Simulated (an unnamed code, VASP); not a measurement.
**BeH2 in VASP and in the unnamed code**

```xyz
12
Lattice="5.1716 0.0000 0.0000 0.0000 5.1716 0.0000 0.0000 0.0000 4.0539" Properties=species:S:1:pos:R:3 pbc="T T T"
Be    1.8395    0.0101    3.1985
Be    3.3322    5.1615    1.1715
Be    5.1615    1.8395    0.1581
Be    0.0101    3.3322    2.1850
H     2.6743    0.6624    2.2426
H     2.4974    4.5092    0.2156
H     1.0547    1.1118    3.6241
H     1.1118    4.1169    2.6106
H     4.0599    1.0547    0.5837
H     4.1169    4.0599    1.5971
H     4.5092    2.6743    3.2560
H     0.6624    2.4974    1.2291
```

Alike in both runs: functional PBE; k mesh 6 × 6 × 6; occupations gaussian, width 0.02 eV; no spin polarisation.

The unnamed code relaxed the structure, and its values are those at the end. VASP's run is a single point on that final structure, the one shown.

```csv
,VASP,unnamed code
version,VASP 6.6.1,unnamed code
potentials or method,"VASP PAW PBE potentials, release 64 (Be, H), cutoff 520 eV","scalar-relativistic, plane waves, PAW"
valence electrons in the cell,16,16
```

|  | VASP | unnamed code | unnamed code less VASP |
| --- | --- | --- | --- |
| gap on the k mesh at the Fermi level (eV) | 5.96 | 5.96 | +0.007 |
| least direct gap on the mesh (eV) | 6.67 | 6.68 | +0.006 |
| pressure (GPa) | 0.0 | 0.0 | +0.05 |
| rms of the force components (eV/Å) | 0.005 | 0.005 | 0.0000 |

Run times:

|  | VASP | unnamed code |
| --- | --- | --- |
| wall time | not given | 12 s |
| run on | 1 core | 1 thread |
| processor | AMD EPYC 7R13 | Intel Xeon Platinum 8488C (Sapphire Rapids) |
| launch command | `mpirun -np 1 vasp_std > vasp.out` | `dft run input.yaml --threads 1 --pin off --max-ram 2560MiB --backend cpu --events-out ev --progress --plain --runs-dir out` |

Each run was timed once on a shared host, so it is rough. The unnamed code's time covers its whole relaxation, of 2 steps. The unnamed code was a development build. These times show the scale of the cost.
